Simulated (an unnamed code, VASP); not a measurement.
**Two plane-wave programs on Cu**

```
Cu
1.0
    -2.88559   -2.88559    2.75216
     2.88559    2.88559    2.75216
    -2.88559    2.88559   -2.75216
Cu
8
Direct
  0.49380 0.02207 0.48043
  0.00867 0.01083 0.52008
  0.50486 0.98911 0.00285
  0.03527 0.02838 0.99126
  0.51260 0.49730 0.52868
  0.99975 0.48709 0.49811
  0.46046 0.45980 0.99867
  0.98459 0.50543 0.97993
```

Change from the starting cell: all atoms moved at random (sigma 0.1 Å a component).

Alike in both runs: task single point; functional LDA; k mesh 12 × 12 × 12; occupations gaussian, width 0.15 eV; no spin polarisation.

|  | VASP | unnamed code |
| --- | --- | --- |
| version | VASP 6.6.1 | unnamed code |
| potentials or method | VASP PAW LDA potentials, release 64 (Cu) | scalar-relativistic, plane waves, PAW |
| plane-wave cutoff (eV) | 520 | 420 |
| valence electrons in the cell | 88 | 152 |

```csv
,VASP,unnamed code,unnamed code less VASP
gap on the k mesh at the Fermi level (eV),none,none,-
pressure (GPa),-2.9,-3.6,-0.74
"traceless stress, the component that is largest in VASP (GPa)",1.03,1.03,+0.003
rms of the force components (eV/Å),0.886,0.881,-0.0057
```

LDA's correlation is that of Perdew and Zunger in VASP and of Perdew and Wang (1992) in the unnamed code. Atom by atom the forces differ by 0.006 eV/Å (rms over components). A gap of «none» marks a metal or a gap that the smearing closes. VASP's potentials hold 88 valence electrons a cell and the unnamed code's 152, so a difference there can come from the potentials and not from the codes.

Time and hardware:

|  | VASP | unnamed code |
| --- | --- | --- |
| wall time | not given | 9.5 min |
| run on | 4 cores (one MPI rank each) | 2 threads |
| processor | Intel Xeon 6975P-C (Granite Rapids) | Arm Neoverse V1 |
| launch command | `mpirun -np 4 vasp_std > vasp.out` | `dft run input.yaml --threads 2 --pin off --max-ram 5120MiB --backend cpu --events-out ev --progress --plain --runs-dir out` |

Each time is that of a single run on a shared host, so it is rough. A time includes anything else that the run computed. The unnamed code was a development build. These times show the scale of the cost.
